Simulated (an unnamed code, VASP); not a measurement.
**Na2Al2O in VASP and in the unnamed code**

INCAR

```
PREC = Accurate ; ENCUT = 600
EDIFF = 1E-6 ; ISMEAR = 0
SIGMA = 0.1 ; LREAL = False
LASPH = True ; NELM = 80
ALGO = Normal ; ISIF = 3
LWAVE = False ; LCHARG = False
GGA = PE ; IBRION = 2
NSW = 90 ; EDIFFG = -0.04
```

KPOINTS

```
Automatic mesh
0
Gamma
  4 4 4
```

Contents of POSCAR:

```
Na2Al2O
1.0
    2.6240004600     -2.8005103900      0.0000000000
    2.6240004600      2.8005103900      0.0000000000
    0.0000000000      0.0000000000      6.2962309700
Na Al O
2 2 1
Direct
    0.0000000000      0.5000000000      0.5000000000
    0.5000000000      0.0000000000      0.5000000000
    0.5000000000      0.5000000000      0.1726017400
    0.5000000000      0.5000000000      0.8273982600
    0.0000000000      0.0000000000      0.5000000000
```

Input for the unnamed code:

```yaml
crystal:
  lattice:
    - [2.62400046, -2.80051039, 0.0]
    - [2.62400046, 2.80051039, 0.0]
    - [0.0, 0.0, 6.29623097]
  atoms:
    - { symbol: Na, position: [0.0, 0.5, 0.5] }
    - { symbol: Na, position: [0.5, 0.0, 0.5] }
    - { symbol: Al, position: [0.5, 0.5, 0.17260174] }
    - { symbol: Al, position: [0.5, 0.5, 0.82739826] }
    - { symbol: O, position: [0.0, 0.0, 0.5] }
basis:
  ecutwfc: 420
kpoints:
  mp_grid: { grid: [4, 4, 4] }
hamiltonian:
  xc: pbe
scf:
  occupations: { method: gaussian, width: 0.1 }
  lower_state_search: "off"
output:
  forces: true
  stress: true
  eigenvalues: true
relax:
  adjacent_minimum: "off"
  f_tol: 0.04
  max_steps: 70
  cell: { stress_tol: 0.4 }
```

Alike in both runs: task relaxation of cell and atoms; functional PBE; k mesh 4 × 4 × 4; occupations gaussian, width 0.1 eV; no spin polarisation.

|  | VASP | unnamed code |
| --- | --- | --- |
| version | VASP 6.6.1 | unnamed code |
| potentials or method | VASP PAW PBE potentials, release 64 (Na_pv, Al, O), cutoff 600 eV | scalar-relativistic, plane waves, PAW |
| valence electrons in the cell | 26 | 30 |

```csv
,VASP,unnamed code,unnamed code less VASP
"gap on the k mesh at the Fermi level, each at its own relaxed structure (eV)",none,none,-
relaxed volume (Å³/atom),28.75,29.36,+0.613
relaxed cell length with the largest relative difference (Å),7.785,7.971,+0.1852
```

A gap of «none» marks a metal or a gap that the smearing closes. VASP's potentials hold 26 valence electrons a cell and the unnamed code's 30, so a difference there can come from the potentials and not from the codes.

The k mesh is coarse, so the values compare programs but aren't converged. Noted on VASP's run: the volume moved by over 15 %.

Run times:

|  | VASP | unnamed code |
| --- | --- | --- |
| wall time | not given | 34 s |
| run on | 1 core | 1 thread |
| processor | AMD EPYC 7R43 (Zen 3) | Arm Neoverse V1 |
| launch command | `mpirun -np 1 vasp_std > vasp.out` | `dft run input.yaml --threads 1 --pin off --max-ram 2560MiB --backend cpu --events-out ev --progress --plain --runs-dir out` |

Each time is that of a single run on a host shared with other jobs, which can slow it. The unnamed code's time covers its whole relaxation, of 10 steps. The unnamed code was a development build.
